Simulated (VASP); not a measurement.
# As (C2/m) in VASP: further runs

The runs below take As through single point, with PBEsol.

Everything below comes from runs of VASP 6.6.1. Logs are shortened: lines on timing, memory, paths and dates and some standing lists are left out, and cuts for length are marked.

## (1) The cell of the first run

Symmetry: C2/m, No. 12, monoclinic system. Conventional cell: a = 6.515 Å, b = 3.762 Å, c = 4.131 Å, α = 90.00°, β = 121.72°, γ = 90.00°. As (site symmetry m) has 1 As at 1.60 Å within 2.1 Å.

## (2) Single point, PBEsol (shortest bond scaled by 0.64)

Contents of INCAR:

```
SYSTEM = As
PREC = Accurate ; ENCUT = 510
EDIFF = 1E-6 ; ISMEAR = -1
SIGMA = 0.05 ; LREAL = .False.
LASPH = .True. ; NELM = 120
ALGO = Normal ; ISIF = 2
LWAVE = .False. ; LCHARG = .False.
GGA = PS ; NBANDS = 22
GGA_COMPAT = .False.
```

Contents of KPOINTS:

```
Automatic mesh
0
Gamma
  10 10 10
  0 0 0
```

Contents of POSCAR:

```
As
1.0
    1.8807968987      1.0858785957      3.5140619945
   -1.8807968987      1.0858785957      3.5140619945
    0.0000000000     -2.1717571915      3.5140619945
As
2
Direct
    0.6753600000      0.8553600000      0.8553600000
    0.3246400000      0.1446400000      0.1446400000
```

Potentials or basis: VASP PAW PBE potentials, release 64 (As_d).

Run with:

```
> cat potpaw_PBE.64/As_d/POTCAR > POTCAR
> mpirun -np 1 vasp_std > vasp.out
```

OUTCAR:

```text
SYSTEM = As
   PREC = Accurate
   ENCUT = 510
   EDIFF = 1E-6
   ISMEAR = -1
   LREAL = .False.
   LASPH = .True.
   NELM = 120
   ISIF = 2
   GGA = PS

 ion  position               nearest neighbor table
   1  0.675  0.855  0.855-   2 1.60   2 2.77   2 2.77
   2  0.325  0.145  0.145-   1 1.60   1 2.77   1 2.77

  LATTYP: Found a trigonal (rhomboedric) cell.
 ALAT       =     4.1310000000
 COS(alpha) =     0.5854247172

  Lattice vectors:

 A1 = (   1.8807968987,   1.0858785957,   3.5140619945)
 A2 = (  -1.8807968987,   1.0858785957,   3.5140619945)
 A3 = (   0.0000000000,  -2.1717571915,   3.5140619945)

Analysis of symmetry for initial positions (statically):
=====================================================================
 Subroutine PRICEL returns:
 Original cell was already a primitive cell.

 Routine SETGRP: Setting up the symmetry group for a
 trigonal (rhombohedral) supercell.

 Subroutine GETGRP returns: Found  4 space group operations
 (whereof  4 operations were pure point group operations)
 out of a pool of 12 trial point group operations.

The static configuration has the point symmetry C_2h.

Analysis of symmetry for dynamics (positions and initial velocities):
=====================================================================
 Subroutine PRICEL returns:
 Original cell was already a primitive cell.

 Routine SETGRP: Setting up the symmetry group for a
 trigonal (rhombohedral) supercell.

 Subroutine GETGRP returns: Found  4 space group operations
 (whereof  4 operations were pure point group operations)
 out of a pool of 12 trial point group operations.

The dynamic configuration has the point symmetry C_2h.

 Subroutine INISYM returns: Found  4 space group operations
 (whereof  4 operations are pure point group operations),
 and found     1 'primitive' translations

----------------------------------------------------------------------------------------

                                     Primitive cell

  volume of cell :      43.0610

  direct lattice vectors                    reciprocal lattice vectors
     1.880796899  1.085878596  3.514061995     0.265844760  0.153485544  0.094856987
    -1.880796899  1.085878596  3.514061995    -0.265844760  0.153485544  0.094856987
     0.000000000 -2.171757191  3.514061995     0.000000000 -0.306971087  0.094856987

  length of vectors
     4.131000000  4.131000000  4.131000000     0.321292852  0.321292852  0.321292852

  position of ions in fractional coordinates (direct lattice)
     0.675360000  0.855360000  0.855360000
     0.324640000  0.144640000  0.144640000

  ion indices of the primitive-cell ions
   primitive index   ion index
                 1           1
                 2           2

----------------------------------------------------------------------------------------

 KPOINTS: Automatic mesh

Automatic generation of k-mesh.
 Grid dimensions read from file:
 generate k-points for:   10   10   10

 Generating k-lattice:

  Cartesian coordinates                     Fractional coordinates (reciprocal lattice)
     0.026584476  0.015348554  0.009485699     0.100000000  0.000000000 -0.000000000
    -0.026584476  0.015348554  0.009485699     0.000000000  0.100000000 -0.000000000
     0.000000000 -0.030697109  0.009485699    -0.000000000 -0.000000000  0.100000000

  Length of vectors
     0.032129285  0.032129285  0.032129285

  Shift w.r.t. Gamma in fractional coordinates (k-lattice)
     0.000000000  0.000000000  0.000000000

 Subroutine IBZKPT returns following result:
 ===========================================

 Found    282 irreducible k-points:

 Following reciprocal coordinates:
            Coordinates               Weight
  0.000000  0.000000  0.000000      1.000000
  0.100000  0.000000  0.000000      2.000000
  0.000000  0.100000  0.000000      4.000000
  0.200000  0.000000  0.000000      2.000000
  0.000000  0.200000  0.000000      4.000000
  0.300000  0.000000  0.000000      2.000000
[... 16 lines left out ...]
  0.500000  0.100000 -0.000000      4.000000
  0.000000  0.500000  0.100000      4.000000
 [... further k-points ...]
   k-points           NKPTS =    282   k-points in BZ     NKDIM =    282   number of bands    NBANDS=     22
   number of dos      NEDOS =    301   number of ions     NIONS =      2
   total plane-waves  NPLWV =  27000
   dimension x,y,z NGX =    30 NGY =   30 NGZ =   30
   dimension x,y,z NGXF=    60 NGYF=   60 NGZF=   60
   ions per type =               2
   NGX,Y,Z   is equivalent  to a cutoff of  12.07, 12.07, 12.07 a.u.
   NGXF,Y,Z  is equivalent  to a cutoff of  24.15, 24.15, 24.15 a.u.
 SYSTEM =  As
   PREC   = accura    normal or accurate (medium, high low for compatibility)
   ISTART =      0    job   : 0-new  1-cont  2-samecut
   ICHARG =      2    charge: 1-file 2-atom 10-const
   ISPIN  =      1    spin polarized calculation?
   LNONCOLLINEAR =      F non collinear calculations
   LSORBIT =      F    spin-orbit coupling
   LASPH  =      T    aspherical Exc in radial PAW
   ENCUT  =  510.0 eV  37.48 Ry    6.12 a.u.   7.61  7.61  7.61*2*pi/ulx,y,z
   NELM   =    120;   NELMIN=  2; NELMDL= -5     # of ELM steps
   EDIFF  = 0.1E-05   stopping-criterion for ELM
   LREAL  =      F    real-space projection
   EDIFFG = 0.1E-04   stopping-criterion for IOM
   NSW    =      0    number of steps for IOM
   IBRION =     -1    ionic relax: 0-MD 1-quasi-New 2-CG
   NFREE  =      0    steps in history (QN), initial steepest desc. (CG)
   ISIF   =      2    stress and relaxation
   ISYM   =      2    0-nonsym 1-usesym 2-fastsym
   POTIM  = 0.5000    time-step for ionic-motion
   TEBEG  =    0.0;   TEEND  =   0.0 temperature during run
   PSTRESS=    0.0 pullay stress
   NELECT =      30.0000    total number of electrons
   NUPDOWN=      -1.0000    fix difference up-down
   EMIN   =  10.00;   EMAX   =-10.00  energy-range for DOS
   EFERMI =   0.00;   METHOD = LEGACY
   ISMEAR =    -1;   SIGMA  =   0.05  broadening in eV -4-tet -1-fermi 0-gaus
   EFERMI_NEDOS =   21; number of points for ismear=-14 and -15
   IALGO  =     38    algorithm
   IMIX   =      4    mixing-type and parameters
     AMIX     =   0.40;   BMIX     =  1.00
     AMIX_MAG =   1.60;   BMIX_MAG =  1.00
  volume/ion in A,a.u.               =      21.53       145.29
  Fermi-wavevector in a.u.,A,eV,Ry     =   1.451289  2.742539 28.657140  2.106240
  Thomas-Fermi vector in A             =   2.568803
   LORBIT       =      0    0 simple, 1 ext, 2 COOP (PROOUT), +10 PAW based schemes
   GGA     = PS    functional components
   LHFCALC =     F    Hartree Fock is set to
   AEXX    =    0.0000 exact exchange contribution
   IVDW    =     0    specifies the selected vdW correction
   LEPSILON=     F    determine dielectric tensor
   LRPA    =     F    only Hartree local field effects (RPA)
 non-spin polarized calculation
  energy-cutoff  :      510.00
  volume of cell :       43.06
 maximum number of plane-waves:      1138
   NGX = 15   NGY = 15   NGZ = 15

 number of electron      29.9999988 magnetization

 Free energy of the ion-electron system (eV)
  ---------------------------------------------------
  ext. energy  EPLUGINS =         0.00000000
  ---------------------------------------------------
  free energy    TOTEN  =        -0.54690595 eV

  energy without entropy =       -0.54281720  energy(sigma->0) =       -0.54486158

 E-fermi :   2.6651     XC(G=0): -10.5241

 val. band max:        2.6542359332   @ k =   0.3000  -0.4000  -0.4000
 cond. band min:       2.6752483680   @ k =   0.2000  -0.3000   0.4000
 fundamental gap:      0.0210124348
 Fermi energy:         2.6651204886

 k-point     1 :       0.0000    0.0000    0.0000
  band No.  band energies     occupation
      1     -34.8006      2.00000
      2     -33.8328      2.00000
      3     -33.8225      2.00000
      4     -33.1097      2.00000
      5     -33.0797      2.00000
      6     -32.9185      2.00000
[... 14 lines left out ...]
     21      11.3693      0.00000
     22      12.3617      0.00000

 k-point     2 :       0.1000    0.0000    0.0000
  band No.  band energies     occupation
      1     -34.8010      2.00000
      2     -33.8334      2.00000
      3     -33.8235      2.00000
      4     -33.1064      2.00000
      5     -33.0815      2.00000
      6     -32.9168      2.00000
[... 14 lines left out ...]
     21      12.0673      0.00000
     22      13.1248      0.00000

 k-point     3 :       0.0000    0.1000    0.0000
  band No.  band energies     occupation
      1     -34.8008      2.00000
      2     -33.8331      2.00000
      3     -33.8230      2.00000
      4     -33.1078      2.00000
      5     -33.0805      2.00000
      6     -32.9175      2.00000
[... 14 lines left out ...]
     21      11.8931      0.00000
     22      12.3098      0.00000

 k-point     4 :       0.2000    0.0000    0.0000
  band No.  band energies     occupation
      1     -34.8022      2.00000
      2     -33.8350      2.00000
      3     -33.8260      2.00000
      4     -33.0979      2.00000
      5     -33.0861      2.00000
      6     -32.9124      2.00000
[... 14 lines left out ...]
     21      11.4146      0.00000
     22      14.9755      0.00000

 k-point     5 :       0.0000    0.2000    0.0000
  band No.  band energies     occupation
      1     -34.8012      2.00000
      2     -33.8341      2.00000
      3     -33.8242      2.00000
      4     -33.1030      2.00000
      5     -33.0824      2.00000
      6     -32.9149      2.00000
[... 14 lines left out ...]
     21      11.3677      0.00000
     22      14.2972      0.00000

 k-point     6 :       0.3000    0.0000    0.0000
  band No.  band energies     occupation
      1     -34.8036      2.00000
      2     -33.8369      2.00000
      3     -33.8290      2.00000
      4     -33.0915      2.00000
      5     -33.0871      2.00000
      6     -32.9105      2.00000
[... 14 lines left out ...]
     21      11.2412      0.00000
     22      17.0855      0.00000

 k-point     7 :       0.0000    0.3000    0.0000
  band No.  band energies     occupation
      1     -34.8018      2.00000
      2     -33.8357      2.00000
      3     -33.8252      2.00000
      4     -33.0975      2.00000
      5     -33.0842      2.00000
      6     -32.9126      2.00000
[... 324 lines left out ...]
      6     -32.9151      2.00000
[... 14 lines left out ...]
     21      12.6161      0.00000
     22      15.3417      0.00000

 k-point    21 :       0.0000    0.4000    0.1000
  band No.  band energies     occupation
      1     -34.8025      2.00000
      2     -33.8372      2.00000
      3     -33.8263      2.00000
      4     -33.0928      2.00000
      5     -33.0857      2.00000
      6     -32.9124      2.00000
[... 14 lines left out ...]
     21      12.5545      0.00000
     22      15.0085      0.00000

 k-point    22 :      -0.1000   -0.4000    0.0000
  band No.  band energies     occupation
      1     -34.8020      2.00000
      2     -33.8358      2.00000
      3     -33.8261      2.00000
      4     -33.0951      2.00000
      5     -33.0844      2.00000
      6     -32.9117      2.00000
[... 14 lines left out ...]
     21      14.1456      0.00000
     22      15.7030      0.00000

 k-point    23 :       0.5000    0.1000   -0.0000
  band No.  band energies     occupation
      1     -34.8050      2.00000
      2     -33.8388      2.00000
      3     -33.8318      2.00000
      4     -33.0963      2.00000
      5     -33.0758      2.00000
      6     -32.9206      2.00000
[... 14 lines left out ...]
     21      13.7247      0.00000
     22      13.8813      0.00000

 k-point    24 :       0.0000    0.5000    0.1000
  band No.  band energies     occupation
      1     -34.8027      2.00000
      2     -33.8379      2.00000
      3     -33.8266      2.00000
      4     -33.0922      2.00000
      5     -33.0844      2.00000
      6     -32.9138      2.00000
[... 14 lines left out ...]
     21      13.4542      0.00000
     22      14.2156      0.00000

 [... further k-points ...]

------------------------ aborting loop because EDIFF is reached ----------------------------------------

  FORCE on cell =-STRESS in cart. coord.  units (eV):
  Direction    XX          YY          ZZ          XY          YZ          ZX
  --------------------------------------------------------------------------------------
  -------------------------------------------------------------------------------------
  Total       38.7513694     14.0745125     16.2286768     21.3707850    -13.6473814    -23.6379556
  in kB     1441.8291288    523.6729003    603.8232792    795.1466185   -507.7805596   -879.5016386
  external PRESSURE =     856.4417694 kB  Pullay stress =       0.0000000 kB

 VOLUME and BASIS-vectors are now :
 -----------------------------------------------------------------------------
  energy-cutoff  :      510.00
  volume of cell :       43.06
      direct lattice vectors                 reciprocal lattice vectors
     1.880796899  1.085878596  3.514061995     0.265844760  0.153485544  0.094856987
    -1.880796899  1.085878596  3.514061995    -0.265844760  0.153485544  0.094856987
     0.000000000 -2.171757191  3.514061995     0.000000000 -0.306971087  0.094856987

 POSITION                                       TOTAL-FORCE (eV/Angst)
 -----------------------------------------------------------------------------------
     -0.33854     -0.19546      8.38483        29.572313     17.073583    -20.454816
      0.33854      0.19546      2.15735       -29.572313    -17.073583     20.454816
 -----------------------------------------------------------------------------------
    total drift:                                0.000000     -0.000000      0.000000

  FREE ENERGIE OF THE ION-ELECTRON SYSTEM (eV)
  ---------------------------------------------------
  free  energy   TOTEN  =        -0.5469059538 eV

  energy  without entropy=       -0.5428172020  energy(sigma->0) =       -0.54486158
```

Run time: 5.2 min. Hardware: 1 thread of Intel Xeon Platinum 8375C at 2.90GHz (Ice Lake), shared host; peak memory 0.31 GiB.

Results:

* Free energy: -0.5469 eV
* Pressure: 85.6 GPa
* Largest force: 39.805 eV/Å
* Band gap on the k mesh: zero (bands 15 and 16 overlap by 1.51 eV)

Forces on the atoms (eV/Å):
```
As   29.572  17.074 -20.455
As  -29.572 -17.074  20.455
```

Stress tensor (GPa, compression positive):
```
144.18  79.51 -87.95
 79.51  52.37 -50.78
-87.95 -50.78  60.38
```

Levels at points of the mesh, in eV from the Fermi level:
```
           k point  band 11  band 12  band 13  band 14  band 15  band 16  band 17  band 18  band 19  band 20
(0.00, 0.00, 0.00)   -16.08    -3.97    -3.52    -1.35    -1.04     0.61     1.24     7.74     8.25     8.64
(0.50, 0.00, 0.00)   -14.68    -9.28    -3.27    -2.47    -1.99     2.59     4.03     5.87     8.72    10.59
(0.00, 0.50, 0.00)   -14.92    -8.38    -3.27    -2.66    -2.26     2.25     2.80     6.30     8.45    10.11
(0.50, 0.50, 0.00)   -14.78    -7.42    -5.46    -2.94    -2.08    -1.16     8.15     9.54     9.70    11.43
(0.00, 0.50, 0.50)   -14.36    -9.47    -4.40    -4.04    -1.60     2.94     7.45     7.47     8.22    11.21
(0.50, 0.50, 0.50)   -15.50    -7.61    -3.01    -1.89    -1.75     1.70     4.24     6.31     7.80    10.14
```

Caveat: the cell differs from its parent crystal (shortest bond scaled by 0.64); atoms lie so close that the PAW spheres overlap strongly, which falsifies energies and pressures; the stress differs along the axes, from 52 to 144 GPa; the PAW data sets were made with another functional, which shifts forces and pressure a little.

## (3) Single point, PBEsol (shortest bond scaled by 0.7)

Contents of INCAR:

```
SYSTEM = As
PREC = Accurate
ENCUT = 510
EDIFF = 1E-6
ISMEAR = -1
SIGMA = 0.05
LREAL = .False.
LASPH = .True.
NELM = 120
ALGO = Normal
ISIF = 2
LWAVE = .False.
LCHARG = .False.
GGA = PS
NBANDS = 22
GGA_COMPAT = .False.
```

KPOINTS is that of step 2.

Contents of POSCAR:

```
As
1.0
    1.8807968987      1.0858785957      3.5140619945
   -1.8807968987      1.0858785957      3.5140619945
    0.0000000000     -2.1717571915      3.5140619945
As
2
Direct
    0.6918000000      0.8418000000      0.8418000000
    0.3082000000      0.1582000000      0.1582000000
```

Potentials or basis: VASP PAW PBE potentials, release 64 (As_d).

Run with:

```
> cat potpaw_PBE.64/As_d/POTCAR > POTCAR
> mpirun -np 1 vasp_std > vasp.out
```

Wall time 3.5 min (1 thread of AMD EPYC 7R13 (Zen 3), shared host); peak memory 0.29 GiB.

Results (log left out):

```yaml
Free_energy: -5.1464 eV
Pressure: 54.2 GPa
Largest_force: 22.760 eV/Å
Band_gap_on_the_k_mesh: zero (bands 15 and 16 overlap by 1.79 eV)
```

Forces in eV/Å, atoms in the order of the input:
```
As   16.714   9.650 -12.064
As  -16.714  -9.650  12.064
```

Stress tensor (GPa, compression positive):
```
 91.37  49.53 -54.05
 49.53  34.18 -31.20
-54.05 -31.20  37.00
```

Levels at points of the mesh, in eV from the Fermi level:
```
           k point  band 12  band 13  band 14  band 15  band 16  band 17  band 18  band 19
(0.00, 0.00, 0.00)    -4.15    -3.64    -0.61    -0.15     0.09     0.64     7.23     8.04
(0.50, 0.00, 0.00)    -9.74    -2.90    -2.31    -1.88     2.17     3.65     5.17     8.97
(0.00, 0.50, 0.00)    -8.72    -2.98    -2.88    -1.67     1.77     2.47     5.62     8.56
(0.50, 0.50, 0.00)    -7.69    -5.40    -3.36    -1.65    -1.26     8.03     9.29     9.92
(0.00, 0.50, 0.50)    -9.94    -4.10    -3.77    -2.23     2.79     7.11     7.51     8.34
(0.50, 0.50, 0.50)    -7.83    -3.23    -1.48    -1.04     1.09     3.89     5.51     7.87
```

Caveat: the cell differs from its parent crystal (shortest bond scaled by 0.7); the stress differs along the axes, from 34 to 91 GPa; the PAW data sets were made with another functional, which shifts forces and pressure a little.

The gap in the log of VASP goes by the Fermi energy; the results here count the filled bands.